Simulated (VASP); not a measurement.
Wanted: the native input for a VASP 6.6.1 run.

| Item | Value |
| --- | --- |
| Task | relaxation of cell and atoms |
| Functional | PBE |
| Potentials or basis | VASP PAW PBE potentials, release 64 (Cr_pv) |
| Cutoff | 600 eV |
| k mesh | 6 × 6 × 6 |
| Occupations | gaussian, width 0.1 eV |
| Spin | no spin polarisation |
| Dipole correction | no |
| Further INCAR settings | ALGO = Fast; EDIFF = 1e-06; IBRION = 2; EDIFFG = -0.04; NSW = 90; ISIF = 3 |

The structure of Cr lies in POSCAR:

```
Cr
1.0
    1.6208242043      0.9357832907      3.0056241614
   -1.6208242043      0.9357832907      3.0056241614
    0.0000000000     -1.8715665814      3.0056241614
Cr
2
Direct
    0.2275400000      0.2275400000      0.2275400000
    0.7724600000      0.7724600000      0.7724600000
```

The input as run:

INCAR

```
  PREC = Accurate
  ENCUT = 600
  EDIFF = 1E-6
  ISMEAR = 0
  SIGMA = 0.1
  LREAL = False
  LASPH = True
  NELM = 80
  ALGO = Fast
  ISIF = 3
  LWAVE = False
  LCHARG = False
  GGA = PE
  IBRION = 2
  NSW = 90
  EDIFFG = -0.04
```

KPOINTS

```
regular mesh
0
Gamma
  6 6 6
```

Potentials or basis: VASP PAW PBE potentials, release 64 (Cr_pv).

The run is started by

```bash
$ cat potpaw_PBE.64/Cr_pv/POTCAR > POTCAR
$ mpirun -np 1 vasp_std > vasp.out
```

It gave:

* Relaxed volume: 11.83 Å³/atom
* Relaxed cell: a = 4.062 Å, b = 4.062 Å, c = 4.062 Å, α = 38.81°, β = 38.81°, γ = 38.81°
* Space group after relaxing (to 0.05 Å): R-3m (No. 166)
* Energy gained by relaxing: 844.5 meV/atom
* Ionic steps: 20
* Pressure after relaxing: 0.4 GPa
* Band gap on the k mesh: zero (band 12 reaches 11.02 eV, above the bottom of band 13 at 10.18 eV)

Caveat: the k points lie up to 0.46 Å⁻¹ apart in the final cell; the run has no spin polarisation.

Run time: 5.2 min on 1 thread of Intel(R) Xeon(R) Platinum 8488C (Sapphire Rapids), with other jobs on the host, peak memory 0.17 GiB.
